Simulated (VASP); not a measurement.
Write the native input for VASP 6.6.1 that does the following.

- Task: single point
- Functional: r2SCAN
- Potentials or basis: VASP PAW PBE potentials, release 64 (Zr_sv, O)
- Cutoff: 660 eV
- k mesh: 8 × 8 × 6
- Occupations: gaussian, width 0.01 eV
- Spin: no spin polarisation
- Dipole correction: no
- Further INCAR settings: ALGO = Normal; EDIFF = 1e-06; NBANDS = 33

The system is ZrO2.

```
Zr O
1.0
     3.56502    0.00000    0.00000
     0.00000    3.56502    0.00000
     0.00000    0.00000    5.25115
Zr O
2 4
Direct
  0.00000 0.00000 0.00000
  0.50000 0.50000 0.50000
  0.00000 0.50000 0.30192
  0.00000 0.50000 0.80192
  0.50000 0.00000 0.69808
  0.50000 0.00000 0.19808
```

This cell differs from its parent crystal: epitaxial xy strain -1.0%.

These files were run (other wordings do the same):

POSCAR

```
ZrO2
1.0
    3.5650182537      0.0000000000      0.0000000000
    0.0000000000      3.5650182537      0.0000000000
    0.0000000000      0.0000000000      5.2511491194
Zr O
2 4
Direct
    0.0000000000      0.0000000000      0.0000000000
    0.5000000000      0.5000000000      0.5000000000
    0.0000000000      0.5000000000      0.3019167437
    0.0000000000      0.5000000000      0.8019167437
    0.5000000000      0.0000000000      0.6980832563
    0.5000000000      0.0000000000      0.1980832563
```

INCAR.step1

```
PREC = Accurate
ENCUT = 660
ISMEAR = 0
SIGMA = 0.01
LREAL = F
LASPH = T
NELM = 120
NBANDS = 33
GGA = PE
ALGO = Normal
EDIFF = 1E-5
LWAVE = T
LCHARG = F
GGA_COMPAT = F
```

INCAR.step2

```
PREC = Accurate
ENCUT = 660
EDIFF = 1E-6
ISMEAR = 0
SIGMA = 0.01
LREAL = F
LASPH = T
NELM = 120
ALGO = Normal
ISIF = 2
LWAVE = F
LCHARG = F
METAGGA = R2SCAN
LMIXTAU = T
NBANDS = 33
ISTART = 1
GGA_COMPAT = F
```

KPOINTS

```
regular mesh
0
Gamma
  8 8 6
```

Potentials or basis: VASP PAW PBE potentials, release 64 (Zr_sv, O).

Launch:

```bash
$ cat potpaw_PBE.64/Zr_sv/POTCAR potpaw_PBE.64/O/POTCAR > POTCAR
$ cp INCAR.step1 INCAR
$ mpirun -np 1 vasp_std > vasp.out
$ cp INCAR.step2 INCAR
$ mpirun -np 1 vasp_std > vasp.out
```

Results of the run:

The pressure is 4.2 GPa. The largest force is 0.027 eV/Å and the band gap on the k mesh is 4.69 eV (least direct gap 4.77 eV).

Caveat: the cell differs from its parent crystal (epitaxial xy strain -1.0%); the stress differs along the axes, from 0 to 6 GPa; the PAW data sets were made with another functional, which shifts forces and pressure a little.

Wall time 13 min on 1 thread of Oxide Virtual Turin-like Processor, on a shared host, peak memory 0.28 GiB.
